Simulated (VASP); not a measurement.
# TiNbTe3 (P4/nmm) in VASP: single point with PBE

Aim: the single point of TiNbTe3 with PBE.

Everything below comes from runs of VASP 6.6.1. Logs are shortened: lines on timing, memory, paths and dates and some standing lists are left out, and cuts for length are marked.

## 1. The cell of the first run

Symmetry: P4/nmm, No. 129, tetragonal system. The conventional cell has a = 7.344 Å, b = 7.344 Å, c = 5.478 Å, α = 90.00°, β = 90.00°, γ = 90.00°. Ti (site symmetry -4m2) has 12 Te at 3.71 to 3.77 Å and 8 Nb at 4.20 to 5.04 Å and 4 Ti at 5.19 Å within 5.2 Å. Within 3.4 Å of Nb (site symmetry 4mm) lie 6 Te at 2.58 to 2.90 Å. Te (site symmetry 2/m) has 2 Nb at 2.69 Å and 2 Te at 3.39 Å within 3.5 Å. Te (site symmetry 4mm) has 2 Nb at 2.58 to 2.90 Å and 4 Te at 3.39 Å within 3.4 Å.

The cell was generated, and may not be a known phase.

## 2. Single point, PBE

File INCAR:

```
PREC = Accurate
ENCUT = 500
EDIFF = 1E-6
ISMEAR = 0
SIGMA = 0.2
LREAL = F
LASPH = T
NELM = 120
ALGO = Normal
ISIF = 2
LWAVE = F
LCHARG = F
GGA = PE
NBANDS = 54
GGA_COMPAT = F
```

File KPOINTS:

```
Automatic mesh
0
Gamma
  2 2 3
```

File POSCAR:

```
TiNbTe3
1.0
    7.3441547158      0.0000000000      0.0000000000
    0.0000000000      7.3441547158      0.0000000000
    0.0000000000      0.0000000000      5.4778570081
Ti Nb Te
2 2 6
Direct
    0.0000000000      0.0000000000      0.0000000000
    0.5000000000      0.5000000000      0.0000000000
    0.5000000000      0.0000000000      0.6294545232
    0.0000000000      0.5000000000      0.3705454768
    0.2500000000      0.7500000000      0.5000000000
    0.7500000000      0.2500000000      0.5000000000
    0.7500000000      0.7500000000      0.5000000000
    0.2500000000      0.2500000000      0.5000000000
    0.5000000000      0.0000000000      0.1007504943
    0.0000000000      0.5000000000      0.8992495057
```

Potentials or basis: VASP PAW PBE potentials, release 64 (Ti_sv, Nb_sv, Te).

Started as:

```
$ cat potpaw_PBE.64/Ti_sv/POTCAR potpaw_PBE.64/Nb_sv/POTCAR potpaw_PBE.64/Te/POTCAR > POTCAR
$ mpirun -np 1 vasp_std > vasp.out
```

OUTCAR:

```text
PREC = Accurate
   ENCUT = 500
   EDIFF = 1E-6
   ISMEAR = 0
   LREAL = F
   LASPH = T
   NELM = 120
   ISIF = 2
   GGA = PE

 ion  position               nearest neighbor table
   1  0.000  0.000  0.000-
   2  0.500  0.500  0.000-
   3  0.500  0.000  0.629-   9 2.58   6 2.69   7 2.69   8 2.69   5 2.69   9 2.90
   4  0.000  0.500  0.371-  10 2.58   6 2.69   7 2.69   8 2.69   5 2.69  10 2.90
   5  0.250  0.750  0.500-   3 2.69   4 2.69   9 3.39  10 3.39   7 3.67   8 3.67   8 3.67   7 3.67

   6  0.750  0.250  0.500-   3 2.69   4 2.69   9 3.39  10 3.39   7 3.67   8 3.67   7 3.67   8 3.67

   7  0.750  0.750  0.500-   3 2.69   4 2.69   9 3.39  10 3.39   5 3.67   6 3.67   6 3.67   5 3.67

   8  0.250  0.250  0.500-   3 2.69   4 2.69   9 3.39  10 3.39   5 3.67   6 3.67   5 3.67   6 3.67

   9  0.500  0.000  0.101-   3 2.58   3 2.90   5 3.39   6 3.39   7 3.39   8 3.39
  10  0.000  0.500  0.899-   4 2.58   4 2.90   6 3.39   7 3.39   8 3.39   5 3.39

  LATTYP: Found a simple tetragonal cell.
 ALAT       =     7.3441547158
 C/A-ratio  =     0.7458798487

  Lattice vectors:

 A1 = (   7.3441547158,   0.0000000000,   0.0000000000)
 A2 = (   0.0000000000,   7.3441547158,   0.0000000000)
 A3 = (   0.0000000000,   0.0000000000,   5.4778570081)

Analysis of symmetry for initial positions (statically):
=====================================================================
 Subroutine PRICEL returns:
 Original cell was already a primitive cell.

 Routine SETGRP: Setting up the symmetry group for a
 simple tetragonal supercell.

 Subroutine GETGRP returns: Found 16 space group operations
 (whereof  8 operations were pure point group operations)
 out of a pool of 16 trial point group operations.

The static configuration has the point symmetry D_2d.
 The point group associated with its full space group is D_4h.

Analysis of symmetry for dynamics (positions and initial velocities):
=====================================================================
 Subroutine PRICEL returns:
 Original cell was already a primitive cell.

 Routine SETGRP: Setting up the symmetry group for a
 simple tetragonal supercell.

 Subroutine GETGRP returns: Found 16 space group operations
 (whereof  8 operations were pure point group operations)
 out of a pool of 16 trial point group operations.

The dynamic configuration has the point symmetry D_2d.
[... 103 lines left out ...]
   ISIF   =      2    stress and relaxation
   ISYM   =      2    0-nonsym 1-usesym 2-fastsym
   POTIM  = 0.5000    time-step for ionic-motion
   TEBEG  =    0.0;   TEEND  =   0.0 temperature during run
   PSTRESS=    0.0 pullay stress
   NELECT =      86.0000    total number of electrons
   NUPDOWN=      -1.0000    fix difference up-down
   EMIN   =  10.00;   EMAX   =-10.00  energy-range for DOS
   EFERMI =   0.00;   METHOD = LEGACY
   ISMEAR =     0;   SIGMA  =   0.20  broadening in eV -4-tet -1-fermi 0-gaus
   EFERMI_NEDOS =   21; number of points for ismear=-14 and -15
   IALGO  =     38    algorithm
   IMIX   =      4    mixing-type and parameters
     AMIX     =   0.40;   BMIX     =  1.00
     AMIX_MAG =   1.60;   BMIX_MAG =  1.00
  volume/ion in A,a.u.               =      29.55       199.38
  Fermi-wavevector in a.u.,A,eV,Ry     =   1.084950  2.050257 16.015629  1.177116
  Thomas-Fermi vector in A             =   2.221052
   LORBIT       =      0    0 simple, 1 ext, 2 COOP (PROOUT), +10 PAW based schemes
   GGA     = PE    functional components
   LHFCALC =     F    Hartree Fock is set to
   AEXX    =    0.0000 exact exchange contribution
   IVDW    =     0    specifies the selected vdW correction
   LEPSILON=     F    determine dielectric tensor
   LRPA    =     F    only Hartree local field effects (RPA)
 non-spin polarized calculation
 Gauss-broadening in eV      SIGMA  =   0.20
  energy-cutoff  :      500.00
  volume of cell :      295.46
 maximum number of plane-waves:      7530
 NGX is ok and might be reduce to    54

 number of electron      86.0000019 magnetization

 Free energy of the ion-electron system (eV)
  ---------------------------------------------------
  ext. energy  EPLUGINS =         0.00000000
  ---------------------------------------------------
  free energy    TOTEN  =       -49.20413130 eV

  energy without entropy =      -48.75348814  energy(sigma->0) =      -48.97880972

 E-fermi :   6.7610     XC(G=0):  -9.5623

 val. band max:        6.7572481832   @ k =   0.0000   0.0000   0.0000
 cond. band min:       6.7657463895   @ k =   0.0000   0.0000   0.3333
 fundamental gap:      0.0084982064
 Fermi energy:         6.7610042895

 k-point     1 :       0.0000    0.0000    0.0000
  band No.  band energies     occupation
      1     -51.2841      2.00000
      2     -51.2841      2.00000
      3     -48.8885      2.00000
      4     -48.8878      2.00000
      5     -27.5534      2.00000
      6     -27.5534      2.00000
[... 331 lines left out ...]
     53       7.8482      0.00000
     54       7.9349      0.00000

------------------------ aborting loop because EDIFF is reached ----------------------------------------

  FORCE on cell =-STRESS in cart. coord.  units (eV):
  Direction    XX          YY          ZZ          XY          YZ          ZX
  --------------------------------------------------------------------------------------
  -------------------------------------------------------------------------------------
  Total       -0.0631516     -0.0631516     -0.0747932      0.0000000      0.0000000     -0.0000000
  in kB       -0.3424529     -0.3424529     -0.4055820      0.0000000      0.0000000     -0.0000000
  external PRESSURE =      -0.3634959 kB  Pullay stress =       0.0000000 kB

 VOLUME and BASIS-vectors are now :
 -----------------------------------------------------------------------------
  energy-cutoff  :      500.00
  volume of cell :      295.46
      direct lattice vectors                 reciprocal lattice vectors
     7.344154716  0.000000000  0.000000000     0.136162709  0.000000000  0.000000000
     0.000000000  7.344154716  0.000000000     0.000000000  0.136162709  0.000000000
     0.000000000  0.000000000  5.477857008     0.000000000  0.000000000  0.182553140

 POSITION                                       TOTAL-FORCE (eV/Angst)
 -----------------------------------------------------------------------------------
      0.00000      0.00000      0.00000         0.000000      0.000000      0.000000
      3.67208      3.67208      0.00000        -0.000000      0.000000      0.000000
      3.67208      0.00000      3.44806        -0.000000      0.000000     -0.067044
      0.00000      3.67208      2.02980         0.000000      0.000000      0.067044
      1.83604      5.50812      2.73893        -0.000000      0.000000     -0.000000
      5.50812      1.83604      2.73893         0.000000     -0.000000      0.000000
      5.50812      5.50812      2.73893        -0.000000     -0.000000      0.000000
      1.83604      1.83604      2.73893        -0.000000     -0.000000      0.000000
      3.67208      0.00000      0.55190         0.000000      0.000000      0.064470
      0.00000      3.67208      4.92596         0.000000      0.000000     -0.064470
 -----------------------------------------------------------------------------------
    total drift:                                0.000000      0.000000      0.000000

  FREE ENERGIE OF THE ION-ELECTRON SYSTEM (eV)
  ---------------------------------------------------
  free  energy   TOTEN  =       -49.2041312978 eV

  energy  without entropy=      -48.7534881433  energy(sigma->0) =      -48.97880972
```

OSZICAR:

```text
N       E                     dE             d eps       ncg     rms          rms(c)
DAV:   1     0.858562516087E+03    0.85856E+03   -0.38194E+04   672   0.143E+03
DAV:   2     0.593817472049E+02   -0.79918E+03   -0.77708E+03   732   0.437E+02
DAV:   3    -0.474772609778E+02   -0.10686E+03   -0.10321E+03  1024   0.145E+02
DAV:   4    -0.585189722086E+02   -0.11042E+02   -0.10756E+02  1072   0.423E+01
[... 18 lines left out ...]
DAV:  23    -0.492041207585E+02   -0.10395E-04   -0.10295E-04   552   0.605E-03    0.418E-03
DAV:  24    -0.492041260055E+02   -0.52470E-05   -0.53249E-05   520   0.496E-03    0.167E-03
DAV:  25    -0.492041291520E+02   -0.31466E-05   -0.31122E-05   480   0.255E-03    0.131E-03
DAV:  26    -0.492041308277E+02   -0.16756E-05   -0.16537E-05   480   0.204E-03    0.120E-03
DAV:  27    -0.492041312978E+02   -0.47008E-06   -0.48393E-06   472   0.121E-03
   1 F= -.49204131E+02 E0= -.48978810E+02  d E =-.450643E+00
```

Wall time 3.4 min (1 thread of Intel Xeon (Emerald Rapids), shared host); peak memory 0.38 GiB.

What came out:

| Property | Result |
| --- | --- |
| Free energy | -49.2041 eV |
| Pressure | 0.0 GPa |
| Largest force | 0.067 eV/Å |
| Band gap on the k mesh | zero (bands 43 and 44 overlap by 0.32 eV) |

Forces in eV/Å, atoms in the order of the input:
```
Ti   0.000  0.000  0.000
Ti   0.000  0.000  0.000
Nb   0.000  0.000 -0.067
Nb   0.000  0.000  0.067
Te   0.000  0.000  0.000
Te   0.000  0.000  0.000
Te   0.000  0.000  0.000
Te   0.000  0.000  0.000
Te   0.000  0.000  0.064
Te   0.000  0.000 -0.064
```

Caveat: the k points lie up to 0.43 Å⁻¹ apart; spin-orbit coupling is left out, which moves the levels of the heavy elements.
